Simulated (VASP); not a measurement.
A run of VASP 6.6.1 is set up as follows.

The input INCAR:

```
SYSTEM = BiBrO
PREC = Accurate ; ENCUT = 520
EDIFF = 1E-6 ; ISMEAR = -1
SIGMA = 0.1551 ; LREAL = Auto
LASPH = .TRUE. ; NELM = 100
ALGO = Normal ; ISIF = 2
LWAVE = .FALSE. ; LCHARG = .FALSE.
GGA = PS ; NBANDS = 99
```

File KPOINTS:

```
Automatic mesh
0
Gamma
  2 1 2
  0.5 0 0.5
```

The input POSCAR:

```
BiBrO
1.0
   -3.9968822639     -3.9968822639      0.0000000000
    0.0000000000      0.0000000000      8.2690599898
   -3.9968822639      7.9937645278      0.0000000000
Bi Br O
6 6 6
Direct
    0.5460993151      0.1626446055      0.5140267333
    0.1645767767      0.1443364786      0.8392711565
    0.8482147107      0.1540967174      0.1774777489
    0.3094472771      0.8283657403      0.1383359904
   -0.0132556652      0.8368174869      0.4848142140
    0.6558073252      0.8604270629      0.8280179687
    0.5166719617      0.6796984188      0.5093059704
    0.1842417710      0.6279045026      0.8512563315
    0.7996598654      0.6548344076      0.0993766242
    0.2320083352      0.4045116379      0.1797215811
    0.0372005787      0.3374211825      0.5425938328
    0.6827018711      0.3199613987      0.8644552859
    0.7074211381      0.0146340697      0.3345189855
    0.2826111100      0.0324734614      0.6533714266
    0.0099147279     -0.0097365360      0.0304732519
    0.2486428841      0.0060515947      0.3199465439
    0.8654395530      0.0119682286      0.6794741052
    0.4810384377     -0.0030274300     -0.0152153594
```

Potentials or basis: VASP PAW PBE potentials, release 64 (Bi_d, Br, O).

Launch:

```console
$ cat potpaw_PBE.64/Bi_d/POTCAR potpaw_PBE.64/Br/POTCAR potpaw_PBE.64/O/POTCAR > POTCAR
$ mpirun -np 1 vasp_std > vasp.out
```

(1) Estimate the pressure.

(2) Estimate the largest force.

Answers

(1) -1.4 GPa.

(2) 2.469 eV/Å.

Caveat: the k points lie up to 0.76 Å⁻¹ apart; the PAW data sets were made with another functional, which shifts forces and pressure a little.

The PBEsol single point behind this (18 atoms in its input) took 2.2 min of wall time on one MPI rank of Intel Xeon 6975P-C (Granite Rapids). The host was shared with other jobs.
